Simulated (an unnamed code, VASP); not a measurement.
# Two plane-wave programs on Sr2CdAgC6N6

Contents of INCAR:

```
PREC     = Accurate       # precision mode
ENCUT    = 600            # plane-wave cutoff, eV
EDIFF    = 1E-7           # SCF threshold, eV
ISMEAR   = 0              # smearing method
SIGMA    = 0.1            # smearing width, eV
LREAL    = Auto         
LASPH    = T              # aspherical terms in the spheres
NELM     = 60             # most SCF steps
ALGO     = Normal         # electronic algorithm
ISIF     = 3              # what is computed and relaxed
LWAVE    = F              # write WAVECAR
LCHARG   = F              # write CHGCAR
GGA      = PE             # functional
IBRION   = 2              # ionic algorithm
NSW      = 90             # ionic steps
EDIFFG   = -0.04          # ionic threshold
```

File KPOINTS:

```
Automatic mesh
0
Gamma
  4 4 4
```

Contents of POSCAR:

```
Sr2CdAgC6N6
1.0
    0.0000000000      5.2910000000      5.2910000000
    5.2910000000      0.0000000000      5.2910000000
    5.2910000000      5.2910000000      0.0000000000
Sr Cd Ag C N
2 1 1 6 6
Direct
    0.2500000000      0.2500000000      0.2500000000
    0.7500000000      0.7500000000      0.7500000000
    0.0000000000      0.0000000000      0.0000000000
    0.5000000000      0.5000000000      0.5000000000
    0.8109053100      0.1890946900      0.1890946900
    0.1890946900      0.8109053100      0.1890946900
    0.1890946900      0.1890946900      0.8109053100
    0.1890946900      0.8109053100      0.8109053100
    0.8109053100      0.1890946900      0.8109053100
    0.8109053100      0.8109053100      0.1890946900
    0.7003402000      0.2996598000      0.2996598000
    0.2996598000      0.7003402000      0.2996598000
    0.2996598000      0.2996598000      0.7003402000
    0.2996598000      0.7003402000      0.7003402000
    0.7003402000      0.2996598000      0.7003402000
    0.7003402000      0.7003402000      0.2996598000
```

Input for the unnamed code:

```yaml
crystal:
  lattice:
    - [0.0, 5.291, 5.291]
    - [5.291, 0.0, 5.291]
    - [5.291, 5.291, 0.0]
  atoms:
    - { symbol: Sr, position: [0.25, 0.25, 0.25] }
    - { symbol: Sr, position: [0.75, 0.75, 0.75] }
    - { symbol: Cd, position: [0.0, 0.0, 0.0] }
    - { symbol: Ag, position: [0.5, 0.5, 0.5] }
    - { symbol: C, position: [0.81090531, 0.18909469, 0.18909469] }
    - { symbol: C, position: [0.18909469, 0.81090531, 0.18909469] }
    - { symbol: C, position: [0.18909469, 0.18909469, 0.81090531] }
    - { symbol: C, position: [0.18909469, 0.81090531, 0.81090531] }
    - { symbol: C, position: [0.81090531, 0.18909469, 0.81090531] }
    - { symbol: C, position: [0.81090531, 0.81090531, 0.18909469] }
    - { symbol: "N", position: [0.7003402, 0.2996598, 0.2996598] }
    - { symbol: "N", position: [0.2996598, 0.7003402, 0.2996598] }
    - { symbol: "N", position: [0.2996598, 0.2996598, 0.7003402] }
    - { symbol: "N", position: [0.2996598, 0.7003402, 0.7003402] }
    - { symbol: "N", position: [0.7003402, 0.2996598, 0.7003402] }
    - { symbol: "N", position: [0.7003402, 0.7003402, 0.2996598] }
basis:
  ecutwfc: 420
kpoints:
  mp_grid: { grid: [4, 4, 4] }
hamiltonian:
  xc: pbe
scf:
  occupations: { method: gaussian, width: 0.1 }
  lower_state_search: "off"
output:
  forces: true
  stress: true
  eigenvalues: true
relax:
  adjacent_minimum: "off"
  f_tol: 0.04
  max_steps: 70
  cell: { stress_tol: 0.4 }
```

Alike in both runs: task relaxation of cell and atoms; functional PBE; k mesh 4 × 4 × 4; occupations gaussian, width 0.1 eV; no spin polarisation.

```csv
,VASP,unnamed code
version,VASP 6.6.1,unnamed code
potentials or method,"VASP PAW PBE potentials, release 64 (Sr_sv, Cd, Ag, C, N), cutoff 600 eV","scalar-relativistic, plane waves, PAW"
valence electrons in the cell,97,113
```

The unnamed code gave:

| Property | Result |
| --- | --- |
| gap on the k mesh at the Fermi level, each at its own relaxed structure (eV) | none |
| relaxed volume (Å³/atom) | 26.05 |
| relaxed cell length with the largest relative difference (Å) | 8.385 |

Problem. What did VASP give for the same quantities?

Solution. gap on the k mesh at the Fermi level, each at its own relaxed structure (eV): none; relaxed volume (Å³/atom): 26.16; relaxed cell length with the largest relative difference (Å): 8.396.

A gap of «none» marks a metal or a gap that the smearing closes. VASP's potentials hold 97 valence electrons a cell and the unnamed code's 113, so a difference there can come from the potentials and not from the codes.

Noted on VASP's run: the standard files for N, O and F lose accuracy on very short bonds; the volume moved by over 15 %.

Time and hardware:

- unnamed code: 5.9 min of wall time on 1 thread of an Arm Neoverse N1, started by `dft run input.yaml --threads 1 --pin off --max-ram 2560MiB --backend cpu --events-out ev --progress --plain --runs-dir out`.

Each time is that of a single run on a shared host, so it is rough. The unnamed code's time covers its whole relaxation, of 10 steps. The unnamed code was a development build. These times show the scale of the cost.
